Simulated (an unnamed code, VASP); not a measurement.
## Li2Se: VASP beside the unnamed code

The input POSCAR:

```
Li2Se
1.0
    0.0000000000      3.0321646800      3.0321646800
    3.0321646800      0.0000000000      3.0321646800
    3.0321646800      3.0321646800      0.0000000000
Li Se
2 1
Direct
    0.2500000000      0.2500000000      0.2500000000
    0.7500000000      0.7500000000      0.7500000000
    0.0000000000      0.0000000000      0.0000000000
```

File INCAR.step1:

```
SYSTEM = Li2Se
ALGO = Normal
EDIFF = 1E-5
EDIFFG = -0.01
ENCUT = 720
GGA = PE
GGA_COMPAT = .FALSE.
IBRION = 2
ISMEAR = -1
LASPH = .TRUE.
LCHARG = .FALSE.
LREAL = .FALSE.
LWAVE = .TRUE.
NELM = 120
NELMIN = 4
NSW = 100
PREC = Accurate
SIGMA = 0.02
```

INCAR.step2

```
SYSTEM = Li2Se
ALGO = Normal
EDIFF = 1E-7
EDIFFG = -0.01
ENCUT = 720
GGA_COMPAT = .FALSE.
IBRION = 2
ISIF = 2
ISMEAR = -1
ISTART = 1
LASPH = .TRUE.
LCHARG = .FALSE.
LMIXTAU = .TRUE.
LREAL = .FALSE.
LWAVE = .FALSE.
METAGGA = R2SCAN
NELM = 120
NELMIN = 4
NSW = 50
PREC = Accurate
SIGMA = 0.02
```

KPOINTS

```
k-points
0
G
  8 8 8
  0 0 0
```

Input for the unnamed code:

```yaml
crystal:
  lattice:
    - [0.0, 3.03216468, 3.03216468]
    - [3.03216468, 0.0, 3.03216468]
    - [3.03216468, 3.03216468, 0.0]
  atoms:
    - { symbol: Li, position: [0.25, 0.25, 0.25] }
    - { symbol: Li, position: [0.75, 0.75, 0.75] }
    - { symbol: Se, position: [0.0, 0.0, 0.0] }
  symmetry: { tolerance: 0.0003 }
hamiltonian:
  xc: r2scan
  pseudopotentials: { kind: paw, paw: { folder: soft_1 } }
basis:
  ecutwfc: 500
magnetization:
  spin_polarized: false
scf:
  occupations: { method: fermi_dirac, width: 0.02 }
kpoints:
  mp_grid: { grid: [8, 8, 8], shift: [0, 0, 0] }
  band_path:
    path:
      - [0.0, 0.0, 0.0]
      - [0.5, 0.0, 0.5]
      - [0.625, 0.25, 0.625]
      - [0.375, 0.375, 0.75]
      - [0.0, 0.0, 0.0]
      - [0.5, 0.5, 0.5]
      - [0.5, 0.25, 0.75]
      - [0.5, 0.0, 0.5]
    npoints: 10
output:
  forces: true
  stress: true
  eigenvalues: true
  write_potential: true
  elf: true
  volumetric_format: npy
  dos: { e_range: [-12, 8], de: 0.05 }
relax:
  max_steps: 30
```

Alike in both runs: task relaxation of the atoms; functional r2SCAN; k mesh 8 × 8 × 8; occupations fermi-dirac, width 0.02 eV; no spin polarisation.

```csv
,VASP,unnamed code
version,VASP 6.6.1,unnamed code
potentials or method,"VASP PAW PBE potentials, release 64 (Li_sv, Se)",PAW plane waves
plane-wave cutoff (eV),720,500
valence electrons in the cell,12,22
```

|  | VASP | unnamed code | unnamed code less VASP |
| --- | --- | --- | --- |
| gap on the k mesh at the Fermi level, each at its own relaxed structure (eV) | 3.48 | 3.50 | +0.021 |

VASP's potentials were made for PBE, not for r2SCAN. VASP's potentials hold 12 valence electrons a cell and the unnamed code's 22, so a difference there can come from the potentials and not from the codes. The unnamed code's warnings: stress scf threshold loose.

Noted on VASP's run: the relaxation stopped at its first step, so nothing moved.

How long it took:

- unnamed code: 3.2 s of wall time on 2 threads of an AMD EPYC 9R14 (Zen 4), started by `dft run input.yaml --threads 2 --pin off --max-ram 5632MiB --backend cpu --events-out ev --progress --plain --runs-dir out`.

Each run was timed once on a shared host, so it is rough. The unnamed code's time covers its whole relaxation. The unnamed code was a development build. These times show the scale of the cost.
